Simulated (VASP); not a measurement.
A run of VASP 6.6.1 is set up as follows.

File INCAR:

```
SYSTEM = InP
PREC = Accurate ; ENCUT = 400
EDIFF = 1E-6 ; ISMEAR = 0
SIGMA = 0.02 ; LREAL = .FALSE.
LASPH = .TRUE. ; NELM = 120
ALGO = Normal ; ISIF = 2
LWAVE = .FALSE. ; LCHARG = .TRUE.
LDIPOL = .TRUE. ; IDIPOL = 3
DIPOL = 0.5 0.5 0.500 ; LELF = .TRUE.
LVHAR = .TRUE. ; LVACPOTAV = .TRUE.
NBANDS = 16 ; GGA_COMPAT = .FALSE.
NELMDL = -8
```

File KPOINTS:

```
Automatic mesh
0
G
  9 9 1
  0 0 0
```

POSCAR

```
InP
1.0
    3.8790000000      0.0000000000      0.0000000000
   -1.9395000000      3.3593125413      0.0000000000
    0.0000000000      0.0000000000     28.0000000000
In P
1 1
Direct
    0.3333333333      0.6666666667      0.5051071429
    0.6666666667      0.3333333333      0.4948928571
```

Potentials or basis: VASP PAW LDA potentials, release 64 (In_d, P).

The run is started by

```console
$ cat potpaw_LDA.64/In_d/POTCAR potpaw_LDA.64/P/POTCAR > POTCAR
$ mpirun -np 1 vasp_std > vasp.out
```

Question: Estimate the band gap on the k mesh.

Answer: 2.17 eV.

Question: What does it give for the largest force?

Answer: 0.600 eV/Å.

Forces in eV/Å, atoms in the order of the input:
```
In   0.000  0.000  0.600
P    0.000  0.000 -0.600
```

Caveat: spin-orbit coupling is left out, which moves the levels of the heavy elements.

Time and hardware: the LDA single point behind this (2 atoms in its input) took 2.8 min on one MPI rank of Intel Xeon 8481C. The host was shared with other jobs.
